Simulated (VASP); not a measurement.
## Al4B3P: single point with PBE

The system is Al4B3P.

```
Al B P
1.0
     3.50915    0.00000    0.00000
    -1.75458    3.03902    0.00000
     0.00000    0.00000    9.62881
Al B P
4 3 1
Direct
  0.66667 0.33333 0.33353
  0.66667 0.33333 0.87499
  0.33333 0.66667 0.66647
  0.33333 0.66667 0.12501
  0.00000 0.00000 0.00000
  0.00000 0.00000 0.81940
  0.00000 0.00000 0.18060
  0.00000 0.00000 0.50000
```

The cell was generated, and may not be a known phase.

- Program: VASP 6.6.1
- Task: single point
- Functional: PBE
- Potentials or basis: VASP PAW PBE potentials, release 64 (Al, B, P)
- Cutoff: 500 eV
- k mesh: 6 × 6 × 2
- Occupations: gaussian, width 0.1 eV
- Spin: no spin polarisation

* Pressure: -0.5 GPa
* Largest force: 0.093 eV/Å
* Band gap on the k mesh: zero (bands 13 and 14 overlap by 2.43 eV)

Forces in eV/Å, atoms in the order of the input:
```
Al   0.000  0.000  0.052
Al   0.000  0.000 -0.093
Al   0.000  0.000 -0.052
Al   0.000  0.000  0.093
B    0.000  0.000  0.000
B    0.000  0.000  0.037
B    0.000  0.000 -0.037
P    0.000  0.000  0.000
```

Stress tensor (GPa, compression positive):
```
-0.52  0.00  0.00
 0.00 -0.52  0.00
 0.00  0.00 -0.32
```

Levels at points of the mesh, in eV from the Fermi level:
```csv
k point,band 11,band 12,band 13,band 14,band 15,band 16
"(0.00, 0.00, 0.00)",0.22,0.22,0.79,2.81,3.29,3.29
"(0.50, 0.00, 0.00)",-2.04,-1.50,-1.12,-0.51,0.27,1.78
"(0.00, 0.00, 0.50)",0.55,0.55,1.46,3.19,3.19,3.27
"(0.50, 0.00, 0.50)",-2.35,-1.46,-0.97,0.19,0.36,1.17
```

Wall time 56 s on 1 thread of Intel Xeon 8481C (shared host), peak memory 0.22 GiB.
